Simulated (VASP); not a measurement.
**Fe: single point with PBEsol**

Fe:

```xyz
2
Lattice="2.4178 0.0000 0.0000 -1.2089 2.0939 0.0000 0.0000 0.0000 3.8161" Properties=species:S:1:pos:R:3 pbc="T T T"
Fe    0.0000    1.3959    0.9540
Fe    1.2089    0.6980    2.8621
```

This cell differs from its parent crystal: volume scaled by 0.98.

```json
{
  "Program": "VASP 6.6.1",
  "Task": "single point",
  "Functional": "PBEsol",
  "Potentials or basis": "VASP PAW PBE potentials, release 64 (Fe)",
  "Cutoff": "520 eV",
  "k mesh": "17 × 17 × 10",
  "Occupations": "fermi-dirac, width 0.08 eV",
  "Spin": "no spin polarisation",
  "Dipole correction": "no",
  "Further INCAR settings": "ALGO = Normal; EDIFF = 1e-06; NBANDS = 15"
}
```

```
Pressure               : 5.0 GPa
Band gap on the k mesh : zero (band 8 reaches 8.27 eV, above the bottom of band 9 at 6.30 eV)
```

Stress tensor (GPa, compression positive):
```
4.70 0.00 0.00
0.00 4.70 0.00
0.00 0.00 5.75
```

Levels at points of the mesh, in eV from the Fermi level:
```
           k point  band 5  band 6  band 7  band 8  band 9  band 10  band 11  band 12
(0.00, 0.00, 0.00)   -1.65   -1.29   -1.29   -0.92   -0.92     0.55     0.77     0.77
(0.00, 0.00, 0.50)   -1.93   -1.93   -1.93   -1.93    0.35     0.35     0.35     0.35
```

Run time: 28 s on 1 thread of AMD EPYC 9R14 (Zen 4), with other jobs on the host, peak memory 0.13 GiB.

Caveat: the PAW data sets were made with another functional, which shifts forces and pressure a little; the run has no spin polarisation. Spin polarisation is off, so any magnetic state and its effect on volume and gap are missing.
